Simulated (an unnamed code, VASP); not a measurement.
## Ga2O3: VASP beside the unnamed code

```
Ga O
1.0
     1.38839    0.00000   -5.63998
     0.00000    3.03906    0.00000
    11.14497    0.00000    4.51705
Ga O
8 12
Direct
  0.12763 0.00000 0.84052
  0.72763 0.50000 0.34052
  0.57237 0.00000 0.65948
  0.17237 0.50000 0.15948
  0.26251 0.00000 0.40873
  0.66251 0.50000 0.90873
  0.63749 0.00000 0.09127
  0.03749 0.50000 0.59127
  0.87221 0.00000 0.91421
  0.47221 0.50000 0.41421
  0.82779 0.00000 0.58579
  0.42779 0.50000 0.08579
  0.42515 0.00000 0.92334
  0.02515 0.50000 0.42334
  0.27485 0.00000 0.57666
  0.87485 0.50000 0.07666
  0.19079 0.00000 0.24629
  0.59079 0.50000 0.74629
  0.70921 0.00000 0.25371
  0.10921 0.50000 0.75371
```

Alike in both runs: task single point; functional r2SCAN; k mesh 4 × 7 × 2; occupations gaussian, width 0.05 eV; no spin polarisation.

|  | VASP | unnamed code |
| --- | --- | --- |
| version | VASP 6.6.1 | unnamed code |
| potentials or method | VASP PAW PBE potentials, release 64 (Ga_d, O) | scalar-relativistic, plane waves, PAW |
| plane-wave cutoff (eV) | 520 | 500 |
| valence electrons in the cell | 176 | 176 |

|  | VASP | unnamed code | unnamed code less VASP |
| --- | --- | --- | --- |
| gap on the k mesh at the Fermi level (eV) | 2.13 | 2.15 | +0.025 |
| least direct gap on the mesh (eV) | 2.28 | 2.30 | +0.024 |
| pressure (GPa) | 3.0 | 1.2 | -1.85 |
| traceless stress, the component that is largest in VASP (GPa) | 6.66 | 6.67 | +0.013 |
| rms of the force components (eV/Å) | 0.625 | 0.628 | +0.0037 |

VASP's potentials were made for PBE, not for r2SCAN. Atom by atom the forces differ by 0.035 eV/Å (rms over components).

How long it took:

- unnamed code: 26 s of wall time on 2 threads of an Intel Xeon 6975P-C (Granite Rapids), started by `dft run input.yaml --threads 2 --pin off --max-ram 5120MiB --backend cpu --events-out ev --progress --plain --runs-dir out`.

Each run was timed once on a shared host, so it is rough. A time includes anything else that the run computed. The unnamed code was a development build.
